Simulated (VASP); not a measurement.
The system is Sn.

```xyz
2
Lattice="0.0000 3.2333 3.2333 3.2333 0.0000 3.2333 3.2333 3.2333 0.0000" Properties=species:S:1:pos:R:3 pbc="T T T"
Sn    0.0000    0.0000    0.0000
Sn    1.6167    1.6167    1.6167
```

This isn't the form of Sn at room conditions, which is tetragonal (white tin).

```yaml
Program: VASP 6.6.1
Task: relaxation of volume and atoms at fixed shape
Functional: PBEsol
Potentials_or_basis: VASP PAW PBE potentials, release 64 (Sn_d)
Cutoff: 500 eV
k_mesh: 7 × 7 × 7
Occupations: fermi-dirac, width 0.05 eV
Spin: no spin polarisation
```

At the start: pressure 1.5 GPa; volume 33.80 Å³/atom.

**Question.** Where does the relaxation end?

**Answer.** Over 3 steps the energy falls by 5.1 meV/atom and the volume is 34.94 Å³/atom (+3.4 %); space group Fd-3m (No. 227, to 0.1 Å) before and after.

Step by step:
```
step  energy change (eV)  largest force (eV/Å)  pressure (GPa)  volume (Å³)
   1              0.0000                0.0000            1.48        67.61
   2             -0.0089                0.0000           -0.46        70.71
   3             -0.0101                0.0000           -0.01        69.88
```

Final structure:
```yaml
crystal:
  lattice:
    - [0.00000, 3.26916, 3.26916]
    - [3.26916, 0.00000, 3.26916]
    - [3.26916, 3.26916, 0.00000]
  atoms:
    - { symbol: Sn, position: [0.00000, 0.00000, 0.00000] }
    - { symbol: Sn, position: [0.25000, 0.25000, 0.25000] }
```

Caveat: the PAW data sets were made with another functional, which shifts forces and pressure a little.

Timing: the PBEsol cell relaxation behind this (2 atoms in its input) took 50 s on one MPI rank of Intel Xeon 8481C. The command was `mpirun -np 1 vasp_std > vasp.out`. The host was shared, so the time is rough.
